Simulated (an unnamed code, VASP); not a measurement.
H3CS2N in VASP and in the unnamed code

```
S C N H
1.0
     8.15380    0.00000    0.00000
     0.00000    8.15380    0.00000
     0.00000    0.00000    8.15380
S C N H
6 3 3 9
Direct
  0.04777 0.68233 0.97894
  0.30902 0.73625 0.70415
  0.95217 0.20889 0.11516
  0.14403 0.04763 0.40468
  0.55004 0.14444 0.83153
  0.45614 0.43235 0.06639
  0.17774 0.70959 0.84086
  0.04923 0.12887 0.25947
  0.50270 0.28800 0.94926
  0.62937 0.46415 0.48394
  0.59982 0.08396 0.37646
  0.76539 0.79841 0.59229
  0.66572 0.50949 0.37260
  0.62675 0.33828 0.46847
  0.50913 0.49855 0.49551
  0.63857 0.98634 0.44709
  0.48140 0.06057 0.34223
  0.66718 0.08025 0.27064
  0.87340 0.80271 0.52809
  0.79493 0.83344 0.70939
  0.73295 0.67600 0.59694
```

Alike in both runs: functional PBE; k mesh 1 × 1 × 1; occupations fermi-dirac, width 0.02 eV; no spin polarisation.

The unnamed code relaxed the structure, and its values are those at the end. VASP's run is a single point on that final structure, the one shown.

|  | VASP | unnamed code |
| --- | --- | --- |
| version | VASP 6.6.1 | unnamed code |
| potentials or method | VASP PAW PBE potentials, release 64 (S, C, N, H) | scalar-relativistic, plane waves, PAW |
| plane-wave cutoff (eV) | 520 | 420 |
| valence electrons in the cell | 72 | 72 |

```csv
,VASP,unnamed code,unnamed code less VASP
rms of the force components (eV/Å),0.098,0.042,-0.0558
```

The unnamed code's warnings: xc potential rough in thin density.

The k mesh is coarse, so the values compare programs but aren't converged.

How long it took:

- unnamed code: 46 s of wall time on 1 thread of an Arm Neoverse V1, started by `dft run input.yaml --threads 1 --pin off --max-ram 3072MiB --backend cpu --events-out ev --progress --plain --runs-dir out`.

Each time is that of a single run on a host shared with other jobs, which can slow it. The unnamed code's time covers its whole relaxation, of 15 steps. The unnamed code was a development build.
